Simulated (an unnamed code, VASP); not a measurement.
# One calculation of Al4Ru3, two programs

```
Al Ru
1.0
     5.99067    0.00000    0.00000
     0.00000    5.99067    0.00000
     0.00000    0.00000    2.96352
Al Ru
4 3
Cartesian
  1.5207 1.5207 1.4818
  4.4700 4.4700 1.4818
  4.4700 1.5207 1.4818
  1.5207 4.4700 1.4818
  2.9953 0.0000 0.0000
  0.0000 2.9953 0.0000
  2.9953 2.9953 0.0000
```

Alike in both runs: task single point; functional PBE; k mesh 4 × 4 × 6; occupations gaussian, width 0.1 eV; collinear spin.

|  | VASP | unnamed code |
| --- | --- | --- |
| version | VASP 6.6.1 | unnamed code |
| potentials or method | VASP PAW PBE potentials, release 64 (Al, Ru_pv) | scalar-relativistic, plane waves, PAW |
| plane-wave cutoff (eV) | 520 | 420 |
| valence electrons in the cell | 54 | 60 |

VASP gave:

```
gap on the k mesh at the Fermi level (eV)                     : none
pressure (GPa)                                                : -0.1
traceless stress, the component that is largest in VASP (GPa) : -0.17
rms of the force components (eV/Å)                            : 0.023
net moment per atom (μB)                                      : 0.00
```

Problem. Estimate the unnamed code's values.

Solution. gap on the k mesh at the Fermi level (eV): none; pressure (GPa): -0.1; traceless stress, the component that is largest in VASP (GPa): -0.17; rms of the force components (eV/Å): 0.021; net moment per atom (μB): 0.00.

Atom by atom the forces differ by 0.001 eV/Å (rms over components). A gap of «none» marks a metal or a gap that the smearing closes. VASP's potentials hold 54 valence electrons a cell and the unnamed code's 60, so a difference there can come from the potentials and not from the codes. The unnamed code's warnings: seeded moment not kept.

Run times:

- unnamed code: 21 s of wall time on 1 thread of an AMD EPYC 7R43 (Zen 3), started by `dft run input.yaml --threads 1 --pin off --max-ram 2560MiB --backend cpu --events-out ev --progress --plain --runs-dir out`.

Each time is that of a single run on a shared host, so it is rough. A run may also have computed things that aren't shown. The unnamed code was a development build. These times show the scale of the cost.
